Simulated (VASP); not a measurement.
Here is a VASP 6.6.1 calculation.

INCAR

```
SYSTEM = AlAs4
PREC = Accurate
ENCUT = 510
EDIFF = 1E-6
ISMEAR = 0
SIGMA = 0.2
LREAL = .FALSE.
LASPH = .TRUE.
NELM = 120
ALGO = Normal
ISIF = 2
LWAVE = .FALSE.
LCHARG = .FALSE.
GGA = PE
NBANDS = 40
GGA_COMPAT = .FALSE.
```

File KPOINTS:

```
regular mesh
0
G
  3 3 4
  0 0 0
```

Contents of POSCAR:

```
AlAs4
1.0
    7.6851343943      0.0000000000      0.0000000000
    0.0000000000      7.6851343943      0.0000000000
    0.0000000000      0.0000000000      2.8147455064
Al As
1 4
Direct
    0.5000000000      0.5000000000      0.5000000000
    0.8531918824      0.5000000000      0.5000000000
    0.1468081176      0.5000000000      0.5000000000
    0.5000000000      0.8531918824      0.5000000000
    0.5000000000      0.1468081176      0.5000000000
```

Potentials or basis: VASP PAW PBE potentials, release 64 (Al, As_d).

Run with:

```console
$ cat potpaw_PBE.64/Al/POTCAR potpaw_PBE.64/As_d/POTCAR > POTCAR
$ mpirun -np 1 vasp_std > vasp.out
```

Problem. Estimate the largest force.

Solution. 0.044 eV/Å.

Problem. Estimate the pressure.

Solution. -0.2 GPa.

Problem. What does it give for the band gap on the k mesh?

Solution. Zero (an odd number of electrons rules out a gap without spin polarisation).

Stress tensor (GPa, compression positive):
```
-0.05  0.00  0.00
 0.00 -0.05  0.00
 0.00  0.00 -0.63
```

Caveat: the k points lie up to 0.56 Å⁻¹ apart, too coarse for converged energies and pressures of a metal; an odd number of electrons without spin polarisation forces a metal; a magnetic or distorted state may lie lower.

The PBE single point behind this (5 atoms in its input) took 46 s of wall time on one MPI rank of Intel Xeon Platinum 8488C (Sapphire Rapids). The host was shared with other jobs, which can slow a run.
